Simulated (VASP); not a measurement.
## MoS2: single point with LDA

MoS2, a sheet with vacuum:

```xyz
3
Lattice="3.1201 0.0000 0.0000 -1.5600 2.7021 0.0000 0.0000 0.0000 30.0400" Properties=species:S:1:pos:R:3 pbc="T T T"
S     1.5600    0.9007    7.0070
S     1.5600    0.9007   10.1130
Mo    0.0000    1.8014    8.5600
```

```yaml
Program: VASP 6.6.1
Task: single point
Functional: LDA
Potentials_or_basis: VASP PAW LDA potentials, release 64 (S, Mo_sv)
Cutoff: 400 eV
k_mesh: 12 × 12 × 1
Occupations: gaussian, width 0.03 eV
Spin: no spin polarisation
```

```
Largest force          : 0.014 eV/Å
Band gap on the k mesh : 1.87 eV
```

Forces in eV/Å, atoms in the order of the input:
```
S    0.000  0.000 -0.014
S    0.000  0.000  0.014
Mo   0.000  0.000  0.000
```

Levels at points of the mesh, in eV from the valence-band top:
```
           k point  band 9  band 10  band 11  band 12  band 13  band 14  band 15  band 16  band 17  band 18
(0.00, 0.00, 0.00)   -2.63    -1.89    -1.45    -1.45    -0.11     2.96     2.96     3.25     3.25     5.62
(0.50, 0.00, 0.00)   -4.20    -3.23    -1.92    -0.83    -0.63     2.48     2.98     3.99     4.58     6.23
```

Run time: 80 s on 1 thread of Intel Xeon 8481C, with other jobs on the host, peak memory 0.24 GiB.
